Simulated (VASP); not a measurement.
Wanted: the native input for a VASP 6.6.1 run.

* Task: single point
* Functional: PBEsol
* Potentials or basis: VASP PAW PBE potentials, release 64 (O, Hg, S)
* Cutoff: 520 eV
* k mesh: 2 × 2 × 2
* Occupations: fermi-dirac, width 0.086 eV
* Spin: no spin polarisation
* Dipole correction: no
* Further INCAR settings: LREAL = Auto; ALGO = Normal; EDIFF = 1e-07; NBANDS = 86

The structure of Hg2SO lies in POSCAR:

```
Hg2SO
1.0
    7.8857220000      0.0000000000      0.0000000000
    0.0000000000      7.8857220000      0.0000000000
    0.0000000000      0.0000000000      5.3606930000
O Hg S
4 8 4
Direct
    0.0073058624     -0.0124760929      0.0374998158
    0.0043096878      0.4997078264      0.0216613785
    0.5301782132      0.0198380060     -0.0154015535
    0.4838348347      0.5047621511      0.0312752474
   -0.0032745258      0.2524694632      0.8015331227
    0.2444363370     -0.0139772871      0.2163468417
   -0.0268858070      0.7483006629      0.7630108645
    0.2490253904      0.5066020588      0.2424464524
    0.4782990067      0.2561198581      0.8117857150
    0.7663565873      0.0440964061      0.1816563642
    0.5159995496      0.7331146089      0.8135034034
    0.7548246058      0.4771947325      0.2102756118
    0.2398153270      0.2311820021      0.4670649858
    0.2698200621      0.7611232047      0.5272859311
    0.7254076418      0.2637243616      0.5231055015
    0.7213145480      0.7522441192      0.4496957763
```

The input as run:

INCAR

```
PREC = Accurate
ENCUT = 520
EDIFF = 1E-7
ISMEAR = -1
SIGMA = 0.086
LREAL = Auto
LASPH = T
NELM = 100
ALGO = Normal
ISIF = 2
LWAVE = F
LCHARG = T
GGA = PS
LELF = T
LVHAR = T
NBANDS = 86
```

KPOINTS

```
regular mesh
0
Gamma
  2 2 2
```

Potentials or basis: VASP PAW PBE potentials, release 64 (O, Hg, S).

The run is started by

```sh
$ cat potpaw_PBE.64/O/POTCAR potpaw_PBE.64/Hg/POTCAR potpaw_PBE.64/S/POTCAR > POTCAR
$ mpirun -np 1 vasp_std > vasp.out
```

Results of the run:

| Quantity | Value |
| --- | --- |
| Pressure | 2.1 GPa |
| Largest force | 1.906 eV/Å |

Caveat: the k points lie up to 0.59 Å⁻¹ apart; the PAW data sets were made with another functional, which shifts forces and pressure a little.

Run time: 7.5 min on 1 thread of Intel Xeon 6975P-C (shared host), peak memory 0.44 GiB.
